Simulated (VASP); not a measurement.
## HfO2: elastic constants with PBEsol

The system is HfO2.

```
Hf O
1.0
     0.00000    2.51259    2.51259
     2.51259    0.00000    2.51259
     2.51259    2.51259    0.00000
Hf O
1 2
Direct
  0.00000 0.00000 0.00000
  0.25000 0.25000 0.25000
  0.75000 0.75000 0.75000
```

| Quantity | Value |
| --- | --- |
| Program | VASP 6.6.1 |
| Task | elastic constants |
| Functional | PBEsol |
| Potentials or basis | VASP PAW PBE potentials, release 64 (Hf_pv, O) |
| Cutoff | 600 eV |
| k mesh | 8 × 8 × 8 |
| Occupations | gaussian, width 0.01 eV |
| Spin | no spin polarisation |
| Dipole correction | no |
| Ions in elastic constants | relaxed |
| Further INCAR settings | ALGO = Normal; EDIFF = 1e-08; IBRION = 6; POTIM = 0.015; NSW = 1; ISIF = 3 |

- Elastic constants C11, C12, C44: 590, 107, 72 GPa
- Voigt bulk modulus: 268 GPa
- Highest phonon frequency at Γ, LO-TO splitting left out: 587 cm⁻¹

Phonon frequencies in cm⁻¹ (negative: imaginary):
```tsv
q point	frequencies
(0.000, 0.000, 0.000)	0 0 0 244 244 244 587 587 587
```

Elastic tensor in Voigt notation (GPa, in the Cartesian axes of the cell as first typed):
```
590 107 107   0   0   0
107 590 107   0   0   0
107 107 590   0   0   0
  0   0   0  72   0   0
  0   0   0   0  72   0
  0   0   0   0   0  72
```

Clamped-ion elastic tensor (GPa):
```
590 107 107   0   0   0
107 590 107   0   0   0
107 107 590   0   0   0
  0   0   0 104   0   0
  0   0   0   0 104   0
  0   0   0   0   0 104
```

Run time: 10 min on 1 thread of AMD EPYC 7R43 64-Core Processor (Zen 3) (shared host), peak memory 0.26 GiB.

Caveat: the cell is under stress, which shifts elastic constants; the PAW data sets were made with another functional, which shifts forces and pressure a little.
